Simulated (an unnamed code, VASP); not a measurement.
WSe2 in VASP and in the unnamed code

```
Se W
1.0
     3.27423    0.00000    0.00000
    -1.63711    2.83557    0.00000
     0.00000    0.00000   24.68000
Se W
2 1
Direct
  0.66667 0.33333 0.31540
  0.66667 0.33333 0.45035
  0.33333 0.66667 0.38307
```

Alike in both runs: task single point; functional PBEsol; dispersion D3(BJ); k mesh 12 × 12 × 1; occupations gaussian, width 0.04 eV; no spin polarisation.

|  | VASP | unnamed code |
| --- | --- | --- |
| version | VASP 6.6.1 | unnamed code |
| potentials or method | VASP PAW PBE potentials, release 64 (Se, W_sv), cutoff 400 eV | scalar-relativistic, plane waves, PAW |
| valence electrons in the cell | 26 | 46 |

```csv
,VASP,unnamed code,unnamed code less VASP
gap on the k mesh at the Fermi level (eV),1.66,1.66,+0.004
least direct gap on the mesh (eV),1.66,1.66,+0.004
rms of the force components (eV/Å),0.079,0.063,-0.0155
```

VASP's potentials were made for PBE, not for PBEsol, and the unnamed code warns of the same on its side. VASP's potentials hold 26 valence electrons a cell and the unnamed code's 46, so a difference there can come from the potentials and not from the codes.

Spin-orbit coupling is off throughout.

Time and hardware:

|  | VASP | unnamed code |
| --- | --- | --- |
| wall time | not given | 15 s |
| run on | 1 core | 2 threads |
| processor | Intel Xeon Platinum 8375C (Ice Lake) | Intel Xeon Platinum 8259CL (Skylake/Cascade Lake) |
| launch command | `mpirun -np 1 vasp_std > vasp.out` | `dft run input.yaml --threads 2 --pin off --max-ram 5120MiB --backend cpu --events-out ev --progress --plain --runs-dir out` |

Each run was timed once on a shared host, so it is rough. A run may also have computed things that aren't shown. The unnamed code was a development build. These times show the scale of the cost.
